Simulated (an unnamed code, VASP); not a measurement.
**One calculation of AlAu2, two programs**

The input INCAR:

```
PREC = Accurate
ENCUT = 520
EDIFF = 1E-6
ISMEAR = 0
SIGMA = 0.15
LREAL = F
LASPH = T
NELM = 80
ALGO = Fast
ISIF = 2
LWAVE = F
LCHARG = F
GGA = CA
NBANDS = 20
```

File KPOINTS:

```
Automatic mesh
0
Gamma
  16 16 16
```

The input POSCAR:

```
AlAu2
1.0
   -1.6104675783      1.6104675783      4.5566569661
    1.6104675783     -1.6104675783      4.5566569661
    1.6104675783      1.6104675783     -4.5566569661
Al Au
1 2
Direct
    0.0000000000      0.0000000000      0.0000000000
    0.6512674388      0.6512674388      0.0000000000
    0.3487325612      0.3487325612      0.0000000000
```

Input for the unnamed code:

```yaml
crystal:
  lattice:
    - [-1.6104675783, 1.6104675783, 4.5566569661]
    - [1.6104675783, -1.6104675783, 4.5566569661]
    - [1.6104675783, 1.6104675783, -4.5566569661]
  atoms:
    - { symbol: Al, position: [0.0, 0.0, 0.0] }
    - { symbol: Au, position: [0.6512674388, 0.6512674388, 0.0] }
    - { symbol: Au, position: [0.3487325612, 0.3487325612, 0.0] }
basis:
  ecutwfc: 420
kpoints:
  mp_grid: { grid: [16, 16, 16] }
hamiltonian:
  xc: lda
scf:
  occupations: { method: gaussian, width: 0.15 }
output:
  forces: true
  stress: true
  eigenvalues: true
```

Alike in both runs: task single point; functional LDA; k mesh 16 × 16 × 16; occupations gaussian, width 0.15 eV; no spin polarisation.

|  | VASP | unnamed code |
| --- | --- | --- |
| version | VASP 6.6.1 | unnamed code |
| potentials or method | VASP PAW LDA potentials, release 64 (Al, Au) | scalar-relativistic, plane waves, PAW |
| plane-wave cutoff (eV) | 520 | 420 |
| valence electrons in the cell | 25 | 41 |

The unnamed code gave:

```
gap on the k mesh at the Fermi level (eV)                     : none
pressure (GPa)                                                : -0.3
traceless stress, the component that is largest in VASP (GPa) : -2.70
rms of the force components (eV/Å)                            : 0.140
```

**Question.** Which values does VASP return?

**Answer.** gap on the k mesh at the Fermi level (eV): none; pressure (GPa): 0.0; traceless stress, the component that is largest in VASP (GPa): -2.62; rms of the force components (eV/Å): 0.150.

LDA's correlation is that of Perdew and Zunger in VASP and of Perdew and Wang (1992) in the unnamed code. Atom by atom the forces differ by 0.010 eV/Å (rms over components). A gap of «none» marks a metal or a gap that the smearing closes. VASP's potentials hold 25 valence electrons a cell and the unnamed code's 41, so a difference there can come from the potentials and not from the codes.

Neither program's run includes spin-orbit coupling.

Time and hardware:

|  | unnamed code | VASP |
| --- | --- | --- |
| wall time | 8.8 s | not given |
| run on | 2 threads | 1 core |
| processor | Arm Neoverse V1 | Intel Xeon Platinum 8488C (Sapphire Rapids) |
| launch command | `dft run input.yaml --threads 2 --pin off --max-ram 4096MiB --backend cpu --events-out ev --progress --plain --runs-dir out` | `mpirun -np 1 vasp_std > vasp.out` |

Each time is that of a single run on a host shared with other jobs, which can slow it. A time includes anything else that the run computed. The unnamed code was a development build.
